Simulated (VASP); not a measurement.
# CoBr4 (P-43m) in VASP: a series of runs

Runs on CoBr4. Level: PBE. Tasks: single point, relaxation of cell and atoms.

Program: VASP 6.6.1. These are calculated values, not measurements. Logs are shortened: lines on timing, memory, paths and dates and some standing lists are left out, and cuts for length are marked.

### Step 1. The cell of the first run

The structure is cubic, space group P-43m (No. 215). The conventional cell has a = 6.109 Å, b = 6.109 Å, c = 6.109 Å, α = 90.00°, β = 90.00°, γ = 90.00°. Co (site symmetry -43m) has 4 Br at 2.28 Å within 3.0 Å. Within 3.0 Å of Br (site symmetry 3m) lie 1 Co at 2.28 Å.

The cell was generated, and may not be a known phase.

### Step 2. Single point, PBE, collinear spin, ferromagnetic start

INCAR

```
SYSTEM = CoBr4
ALGO = Normal ; EDIFF = 1E-7
ENCUT = 520 ; GGA = PE
ISIF = 2 ; ISMEAR = 0
ISPIN = 2 ; LASPH = .True.
LCHARG = .False. ; LMAXMIX = 4
LORBIT = 11 ; LREAL = .False.
LWAVE = .False. ; MAGMOM = 2.96 0.34 0.34 0.34 0.34
NBANDS = 30 ; NELM = 150
PREC = Accurate ; SIGMA = 0.01
```

KPOINTS

```
k-points
0
Gamma
  6 6 6
  0 0 0
```

POSCAR

```
CoBr4
1.0
    6.1091929653      0.0000000000      0.0000000000
    0.0000000000      6.1091929653      0.0000000000
    0.0000000000      0.0000000000      6.1091929653
Co Br
1 4
Direct
    0.0000000000      0.0000000000      0.0000000000
    0.2155398080      0.7844601920      0.7844601920
    0.7844601920      0.2155398080      0.7844601920
    0.7844601920      0.7844601920      0.2155398080
    0.2155398080      0.2155398080      0.2155398080
```

Potentials or basis: VASP PAW PBE potentials, release 64 (Co, Br).

On the command line:

```bash
> cat potpaw_PBE.64/Co/POTCAR potpaw_PBE.64/Br/POTCAR > POTCAR
> mpirun -np 1 vasp_std > vasp.out
```

OUTCAR:

```text
SYSTEM = CoBr4
   EDIFF = 1E-7
   ENCUT = 520
   GGA = PE
   ISIF = 2
   ISMEAR = 0
   ISPIN = 2
   LASPH = .True.
   LORBIT = 11
   LREAL = .False.
   NELM = 150
   PREC = Accurate

 ion  position               nearest neighbor table
   1  0.000  0.000  0.000-   2 2.28   3 2.28   4 2.28   5 2.28
   2  0.216  0.784  0.784-   1 2.28
   3  0.784  0.216  0.784-   1 2.28
   4  0.784  0.784  0.216-   1 2.28
   5  0.216  0.216  0.216-   1 2.28

  LATTYP: Found a simple cubic cell.
 ALAT       =     6.1091929653

  Lattice vectors:

 A1 = (   6.1091929653,   0.0000000000,   0.0000000000)
 A2 = (   0.0000000000,   6.1091929653,   0.0000000000)
 A3 = (   0.0000000000,   0.0000000000,   6.1091929653)

Analysis of symmetry for initial positions (statically):
=====================================================================
 Subroutine PRICEL returns:
 Original cell was already a primitive cell.

 Routine SETGRP: Setting up the symmetry group for a
 simple cubic supercell.

 Subroutine GETGRP returns: Found 24 space group operations
 (whereof 24 operations were pure point group operations)
 out of a pool of 48 trial point group operations.

The static configuration has the point symmetry T_d .

Analysis of symmetry for dynamics (positions and initial velocities):
=====================================================================
 Subroutine PRICEL returns:
 Original cell was already a primitive cell.

 Routine SETGRP: Setting up the symmetry group for a
 simple cubic supercell.

 Subroutine GETGRP returns: Found 24 space group operations
 (whereof 24 operations were pure point group operations)
 out of a pool of 48 trial point group operations.

The dynamic configuration has the point symmetry T_d .

Analysis of structural, dynamic, and magnetic symmetry:
=====================================================================
 Subroutine PRICEL returns:
 Original cell was already a primitive cell.

 Routine SETGRP: Setting up the symmetry group for a
 simple cubic supercell.

 Subroutine GETGRP returns: Found 24 space group operations
 (whereof 24 operations were pure point group operations)
 out of a pool of 48 trial point group operations.

The overall configuration has the point symmetry T_d .

 Subroutine INISYM returns: Found 24 space group operations
 (whereof 24 operations are pure point group operations),
 and found     1 'primitive' translations

----------------------------------------------------------------------------------------

                                     Primitive cell

  volume of cell :     228.0088

  direct lattice vectors                    reciprocal lattice vectors
     6.109192965  0.000000000  0.000000000     0.163687742  0.000000000  0.000000000
     0.000000000  6.109192965  0.000000000     0.000000000  0.163687742  0.000000000
     0.000000000  0.000000000  6.109192965     0.000000000  0.000000000  0.163687742

  length of vectors
     6.109192965  6.109192965  6.109192965     0.163687742  0.163687742  0.163687742

  position of ions in fractional coordinates (direct lattice)
     0.000000000  0.000000000  0.000000000
     0.215539808  0.784460192  0.784460192
     0.784460192  0.215539808  0.784460192
     0.784460192  0.784460192  0.215539808
     0.215539808  0.215539808  0.215539808

  ion indices of the primitive-cell ions
   primitive index   ion index
                 1           1
                 2           2
                 3           3
                 4           4
                 5           5

----------------------------------------------------------------------------------------

 KPOINTS: k-points

Automatic generation of k-mesh.
 Grid dimensions read from file:
 generate k-points for:    6    6    6

 Generating k-lattice:

  Cartesian coordinates                     Fractional coordinates (reciprocal lattice)
     0.027281290  0.000000000  0.000000000     0.166666667  0.000000000  0.000000000
     0.000000000  0.027281290  0.000000000     0.000000000  0.166666667  0.000000000
     0.000000000  0.000000000  0.027281290     0.000000000  0.000000000  0.166666667

  Length of vectors
     0.027281290  0.027281290  0.027281290

  Shift w.r.t. Gamma in fractional coordinates (k-lattice)
     0.000000000  0.000000000  0.000000000

 Subroutine IBZKPT returns following result:
 ===========================================

 Found     20 irreducible k-points:

 Following reciprocal coordinates:
            Coordinates               Weight
  0.000000  0.000000  0.000000      1.000000
  0.166667  0.000000  0.000000      6.000000
  0.333333  0.000000  0.000000      6.000000
  0.500000  0.000000  0.000000      3.000000
  0.166667  0.166667  0.000000     12.000000
  0.333333  0.166667  0.000000     24.000000
[... 12 lines left out ...]
  0.500000  0.500000  0.333333      6.000000
  0.500000  0.500000  0.500000      1.000000
   k-points           NKPTS =     20   k-points in BZ     NKDIM =     20   number of bands    NBANDS=     30
   number of dos      NEDOS =    301   number of ions     NIONS =      5
   total plane-waves  NPLWV = 110592
   dimension x,y,z NGX =    48 NGY =   48 NGZ =   48
   dimension x,y,z NGXF=    96 NGYF=   96 NGZF=   96
   ions per type =               1   4
   NGX,Y,Z   is equivalent  to a cutoff of  13.06, 13.06, 13.06 a.u.
   NGXF,Y,Z  is equivalent  to a cutoff of  26.12, 26.12, 26.12 a.u.
 SYSTEM =  CoBr4
   PREC   = accura    normal or accurate (medium, high low for compatibility)
   ISTART =      0    job   : 0-new  1-cont  2-samecut
   ICHARG =      2    charge: 1-file 2-atom 10-const
   ISPIN  =      2    spin polarized calculation?
   LNONCOLLINEAR =      F non collinear calculations
   LSORBIT =      F    spin-orbit coupling
   LASPH  =      T    aspherical Exc in radial PAW
   ENCUT  =  520.0 eV  38.22 Ry    6.18 a.u.  11.36 11.36 11.36*2*pi/ulx,y,z
   NELM   =    150;   NELMIN=  2; NELMDL= -5     # of ELM steps
   EDIFF  = 0.1E-06   stopping-criterion for ELM
   LREAL  =      F    real-space projection
   EDIFFG = 0.1E-05   stopping-criterion for IOM
   NSW    =      0    number of steps for IOM
   IBRION =     -1    ionic relax: 0-MD 1-quasi-New 2-CG
   NFREE  =      0    steps in history (QN), initial steepest desc. (CG)
   ISIF   =      2    stress and relaxation
   ISYM   =      2    0-nonsym 1-usesym 2-fastsym
   POTIM  = 0.5000    time-step for ionic-motion
   TEBEG  =    0.0;   TEEND  =   0.0 temperature during run
   PSTRESS=    0.0 pullay stress
   NELECT =      37.0000    total number of electrons
   NUPDOWN=      -1.0000    fix difference up-down
   EMIN   =  10.00;   EMAX   =-10.00  energy-range for DOS
   EFERMI =   0.00;   METHOD = LEGACY
   ISMEAR =     0;   SIGMA  =   0.01  broadening in eV -4-tet -1-fermi 0-gaus
   EFERMI_NEDOS =   21; number of points for ismear=-14 and -15
   IALGO  =     38    algorithm
   IMIX   =      4    mixing-type and parameters
     AMIX     =   0.40;   BMIX     =  1.00
     AMIX_MAG =   1.60;   BMIX_MAG =  1.00
  volume/ion in A,a.u.               =      45.60       307.74
  Fermi-wavevector in a.u.,A,eV,Ry     =   0.892945  1.687422 10.848625  0.797351
  Thomas-Fermi vector in A             =   2.014960
   LORBIT       =     11    0 simple, 1 ext, 2 COOP (PROOUT), +10 PAW based schemes
   GGA     = PE    functional components
   LHFCALC =     F    Hartree Fock is set to
   AEXX    =    0.0000 exact exchange contribution
   IVDW    =     0    specifies the selected vdW correction
   LEPSILON=     F    determine dielectric tensor
   LRPA    =     F    only Hartree local field effects (RPA)
 spin polarized calculation
 Gauss-broadening in eV      SIGMA  =   0.01
  energy-cutoff  :      520.00
  volume of cell :      228.01
 maximum number of plane-waves:      6187
 NGX is ok and might be reduce to    48

 number of electron      37.0000009 magnetization       4.9999950

 Free energy of the ion-electron system (eV)
  ---------------------------------------------------
  ext. energy  EPLUGINS =         0.00000000
  ---------------------------------------------------
  free energy    TOTEN  =       -14.47689134 eV

  energy without entropy =      -14.47689134  energy(sigma->0) =      -14.47689134

 E-fermi :  -2.3485     XC(G=0):  -6.3746

 val. band max:       -2.4658216681   @ k =   0.0000   0.0000   0.0000
 cond. band min:      -2.1887544408   @ k =   0.0000   0.0000   0.0000
 fundamental gap:      0.2770672273
 Fermi energy:        -2.3485448621

 spin component 1

 k-point     1 :       0.0000    0.0000    0.0000
  band No.  band energies     occupation
      1     -16.3719      1.00000
      2     -15.9743      1.00000
      3     -15.9743      1.00000
      4     -15.9743      1.00000
      5      -6.4260      1.00000
      6      -6.4260      1.00000
[... 22 lines left out ...]
     29       8.0645      0.00000
     30       8.0645      0.00000

 k-point     2 :       0.1667    0.0000    0.0000
  band No.  band energies     occupation
      1     -16.3612      1.00000
      2     -15.9861      1.00000
      3     -15.9741      1.00000
      4     -15.9741      1.00000
      5      -6.4454      1.00000
      6      -6.4240      1.00000
[... 22 lines left out ...]
     29       7.7714      0.00000
     30       7.9188      0.00000

 k-point     3 :       0.3333    0.0000    0.0000
  band No.  band energies     occupation
      1     -16.3377      1.00000
      2     -16.0119      1.00000
      3     -15.9738      1.00000
      4     -15.9738      1.00000
      5      -6.4753      1.00000
      6      -6.4201      1.00000
[... 527 lines left out ...]
      6      -6.4323      1.00000
[... 22 lines left out ...]
     29       7.0869      0.00000
     30       7.1402      0.00000

 k-point    20 :       0.5000    0.5000    0.5000
  band No.  band energies     occupation
      1     -16.2542      1.00000
      2     -16.0143      1.00000
      3     -16.0143      1.00000
      4     -16.0143      1.00000
      5      -6.4270      1.00000
      6      -6.4270      1.00000
[... 22 lines left out ...]
     29       7.0699      0.00000
     30       7.4497      0.00000
 Fermi energy:        -2.3485448621

 spin component 2

 k-point     1 :       0.0000    0.0000    0.0000
  band No.  band energies     occupation
      1     -15.9408      1.00000
      2     -15.5211      1.00000
      3     -15.5211      1.00000
      4     -15.5211      1.00000
      5      -5.7436      1.00000
      6      -4.8149      1.00000
[... 22 lines left out ...]
     29       8.3843      0.00000
     30       8.3843      0.00000

 k-point     2 :       0.1667    0.0000    0.0000
  band No.  band energies     occupation
      1     -15.9299      1.00000
      2     -15.5333      1.00000
      3     -15.5209      1.00000
      4     -15.5209      1.00000
      5      -5.7242      1.00000
      6      -4.8456      1.00000
[... 22 lines left out ...]
     29       8.0723      0.00000
     30       8.2348      0.00000

 k-point     3 :       0.3333    0.0000    0.0000
  band No.  band energies     occupation
      1     -15.9058      1.00000
      2     -15.5600      1.00000
      3     -15.5205      1.00000
      4     -15.5205      1.00000
      5      -5.6816      1.00000
      6      -4.9042      1.00000
[... 550 lines left out ...]
     29       7.3896      0.00000
     30       7.4530      0.00000

 k-point    20 :       0.5000    0.5000    0.5000
  band No.  band energies     occupation
      1     -15.8201      1.00000
      2     -15.5623      1.00000
      3     -15.5623      1.00000
      4     -15.5623      1.00000
      5      -5.7780      1.00000
      6      -4.8138      1.00000
[... 22 lines left out ...]
     29       7.3450      0.00000
     30       7.6768      0.00000

------------------------ aborting loop because EDIFF is reached ----------------------------------------

  FORCE on cell =-STRESS in cart. coord.  units (eV):
  Direction    XX          YY          ZZ          XY          YZ          ZX
  --------------------------------------------------------------------------------------
  -------------------------------------------------------------------------------------
  Total       -0.0165791     -0.0165791     -0.0165791      0.0000000     -0.0000000      0.0000000
  in kB       -0.1164985     -0.1164985     -0.1164985      0.0000000     -0.0000000      0.0000000
  external PRESSURE =      -0.1164985 kB  Pullay stress =       0.0000000 kB

 VOLUME and BASIS-vectors are now :
 -----------------------------------------------------------------------------
  energy-cutoff  :      520.00
  volume of cell :      228.01
      direct lattice vectors                 reciprocal lattice vectors
     6.109192965  0.000000000  0.000000000     0.163687742  0.000000000  0.000000000
     0.000000000  6.109192965  0.000000000     0.000000000  0.163687742  0.000000000
     0.000000000  0.000000000  6.109192965     0.000000000  0.000000000  0.163687742

 POSITION                                       TOTAL-FORCE (eV/Angst)
 -----------------------------------------------------------------------------------
      0.00000      0.00000      0.00000        -0.000000     -0.000000     -0.000000
      1.31677      4.79242      4.79242         0.000171     -0.000171     -0.000171
      4.79242      1.31677      4.79242        -0.000171      0.000171     -0.000171
      4.79242      4.79242      1.31677        -0.000171     -0.000171      0.000171
      1.31677      1.31677      1.31677         0.000171      0.000171      0.000171
 -----------------------------------------------------------------------------------
    total drift:                                0.000000      0.000000      0.000000

  FREE ENERGIE OF THE ION-ELECTRON SYSTEM (eV)
  ---------------------------------------------------
  free  energy   TOTEN  =       -14.4768913362 eV

  energy  without entropy=      -14.4768913362  energy(sigma->0) =      -14.47689134

 total charge

# of ion       s       p       d       tot
------------------------------------------
    1        0.430   0.491   7.017   7.938
    2        1.620   3.173   0.018   4.811
    3        1.620   3.173   0.018   4.811
    4        1.620   3.173   0.018   4.811
    5        1.620   3.173   0.018   4.811
--------------------------------------------------
tot          6.911  13.181   7.090  27.182

 magnetization (x)

# of ion       s       p       d       tot
------------------------------------------
    1        0.004   0.054   2.629   2.687
    2        0.015   0.383   0.000   0.399
    3        0.015   0.383   0.000   0.399
    4        0.015   0.383   0.000   0.399
    5        0.015   0.383   0.000   0.399
--------------------------------------------------
tot          0.065   1.587   2.631   4.284
```

Wall time 5.4 min (1 thread of Intel Xeon Platinum 8488C (Sapphire Rapids), shared host); peak memory 0.5 GiB.

Results:

- Free energy: -14.4769 eV
- Pressure: 0.0 GPa
- Band gap on the k mesh: 0.28 eV
- Net moment: 5.00 μB per cell
- Site moments: Co +2.69; Br +0.40 μB
- Valence electrons inside the program's atomic spheres: Co 7.94; Br 4.81

Levels at points of the mesh, in eV from the valence-band top:
Spin up:
```tsv
k point	band 18	band 19	band 20	band 21	band 22	band 23	band 24	band 25
(0.00, 0.00, 0.00)	-0.85	0.00	0.00	0.00	4.99	7.08	7.08	7.08
(0.50, 0.00, 0.00)	-0.71	-0.44	-0.08	-0.08	6.53	6.65	8.07	8.14
(0.50, 0.50, 0.00)	-0.51	-0.28	-0.28	-0.20	7.17	7.39	8.08	8.08
(0.50, 0.50, 0.50)	-0.45	-0.25	-0.25	-0.25	6.19	7.38	7.38	7.38
```
Spin down:
```
           k point  band 14  band 15  band 16  band 17  band 18  band 19
(0.00, 0.00, 0.00)    -0.39    -0.39    -0.39     0.28     0.28     1.30
(0.50, 0.00, 0.00)    -0.62    -0.23    -0.23     0.38     0.47     1.01
(0.50, 0.50, 0.00)    -0.39    -0.39    -0.05     0.47     0.72     1.13
(0.50, 0.50, 0.50)    -0.11    -0.11    -0.11     0.76     0.76     1.17
```

A k mesh can miss the band edges.

### Step 3. Relaxation of cell and atoms, PBE, collinear spin, ferromagnetic start

This run uses another cell than the first one, of 36.25 Å³/atom.

INCAR

```
  PREC = Accurate
  ENCUT = 600
  EDIFF = 1E-6
  ISMEAR = 0
  SIGMA = 0.1
  LREAL = F
  LASPH = T
  NELM = 150
  ALGO = Normal
  ISIF = 3
  LWAVE = F
  LCHARG = F
  ISPIN = 2
  MAGMOM = 3 0 0 0 0
  LORBIT = 11
  LMAXMIX = 4
  GGA = PE
  IBRION = 2
  NSW = 90
  EDIFFG = -0.04
```

KPOINTS

```
regular mesh
0
Gamma
  4 4 4
```

POSCAR

```
CoBr4
1.0
    5.6591333500      0.0000000000      0.0000000000
    0.0000000000      5.6591333500      0.0000000000
    0.0000000000      0.0000000000      5.6591333500
Co Br
1 4
Direct
    0.0000000000      0.0000000000      0.0000000000
    0.2437810800      0.7562189200      0.7562189200
    0.7562189200      0.2437810800      0.7562189200
    0.7562189200      0.7562189200      0.2437810800
    0.2437810800      0.2437810800      0.2437810800
```

Potentials or basis: VASP PAW PBE potentials, release 64 (Co, Br).

On the command line:

```bash
> cat potpaw_PBE.64/Co/POTCAR potpaw_PBE.64/Br/POTCAR > POTCAR
> mpirun -np 1 vasp_std > vasp.out
```

It took 23 min on 1 thread of Intel Xeon Platinum 8488C (Sapphire Rapids), shared host; peak memory 0.45 GiB.

The run converged. Its results:

```
Free energy                                           : -14.4753 eV
Relaxed volume                                        : 44.75 Å³/atom
Relaxed cell                                          : a = 6.071 Å, b = 6.071 Å, c = 6.071 Å, α = 90.00°, β = 90.00°, γ = 90.00°
Space group after relaxing (to 0.1 Å)                 : P-43m (No. 215)
Energy gained by relaxing                             : 55.1 meV/atom
Ionic steps                                           : 15
Pressure after relaxing                               : 0.0 GPa
Largest force after relaxing                          : 0.003 eV/Å
Band gap on the k mesh                                : 0.26 eV
Net moment                                            : 5.00 μB per cell
Site moments                                          : Co +2.69; Br +0.40 μB
Valence electrons inside the program's atomic spheres : Co 7.94; Br 4.81
```

Forces in eV/Å, atoms in the order of the input:
```
Co   0.000  0.000  0.000
Br   0.002 -0.002 -0.002
Br  -0.002  0.002 -0.002
Br  -0.002 -0.002  0.002
Br   0.002  0.002  0.002
```

Step by step:
```tsv
step	energy change (eV)	largest force (eV/Å)	pressure (GPa)	volume (Å³)
1	0.0000	0.9915	-2.37	181.24
2	-0.1943	0.0380	0.56	167.54
3	-0.1957	0.1263	0.26	168.53
4	-0.1956	0.1042	0.28	168.28
5	-0.2007	0.0952	0.33	169.46
6	-0.2056	0.0859	0.33	170.69
7	-0.2148	0.0674	0.34	173.15
8	-0.2304	0.0282	0.33	178.16
9	-0.2518	0.0568	0.39	188.45
10	-0.2613	0.2725	0.70	210.22
11	-0.2650	0.2334	0.56	212.07
12	-0.2687	0.1866	0.43	214.30
13	-0.2737	0.0958	0.24	218.80
14	-0.2745	0.0746	-0.18	228.00
15	-0.2756	0.0034	0.01	223.76
```

Final structure:
```cif
data_structure
_symmetry_space_group_name_H-M 'P 1'
_symmetry_Int_Tables_number 1
_cell_length_a 6.0710
_cell_length_b 6.0710
_cell_length_c 6.0710
_cell_angle_alpha 90.000
_cell_angle_beta 90.000
_cell_angle_gamma 90.000
_cell_volume 223.76
loop_
_atom_site_label
_atom_site_type_symbol
_atom_site_fract_x
_atom_site_fract_y
_atom_site_fract_z
_atom_site_occupancy
Co1 Co 0.00000 0.00000 0.00000 1
Br1 Br 0.21687 0.78313 0.78313 1
Br2 Br 0.78313 0.21687 0.78313 1
Br3 Br 0.78313 0.78313 0.21687 1
Br4 Br 0.21687 0.21687 0.21687 1
```

Levels at points of the mesh, in eV from the valence-band top:
Spin up:
```csv
k point,band 17,band 18,band 19,band 20,band 21,band 22,band 23,band 24
"(0.00, 0.00, 0.00)",-0.87,-0.87,0.00,0.00,0.00,4.98,7.05,7.05
"(0.50, 0.00, 0.00)",-0.72,-0.72,-0.46,-0.08,-0.08,6.55,6.66,8.13
"(0.50, 0.50, 0.00)",-0.53,-0.51,-0.29,-0.29,-0.22,7.20,7.40,8.12
"(0.50, 0.50, 0.50)",-0.45,-0.45,-0.25,-0.25,-0.25,6.17,7.39,7.39
```
Spin down:
| k point | band 14 | band 15 | band 16 | band 17 | band 18 | band 19 |
| --- | --- | --- | --- | --- | --- | --- |
| (0.00, 0.00, 0.00) | -0.40 | -0.40 | -0.40 | 0.26 | 0.26 | 1.30 |
| (0.50, 0.00, 0.00) | -0.65 | -0.24 | -0.24 | 0.37 | 0.45 | 1.00 |
| (0.50, 0.50, 0.00) | -0.41 | -0.41 | -0.05 | 0.46 | 0.72 | 1.11 |
| (0.50, 0.50, 0.50) | -0.12 | -0.12 | -0.12 | 0.76 | 0.76 | 1.16 |

Caveat: the volume moved by over 15 % at a fixed basis, so the end points are rough. A k mesh can miss the band edges.

(Part 1 of 2 ends here.)

The gap in the log of VASP goes by the Fermi energy; the results here count the filled bands.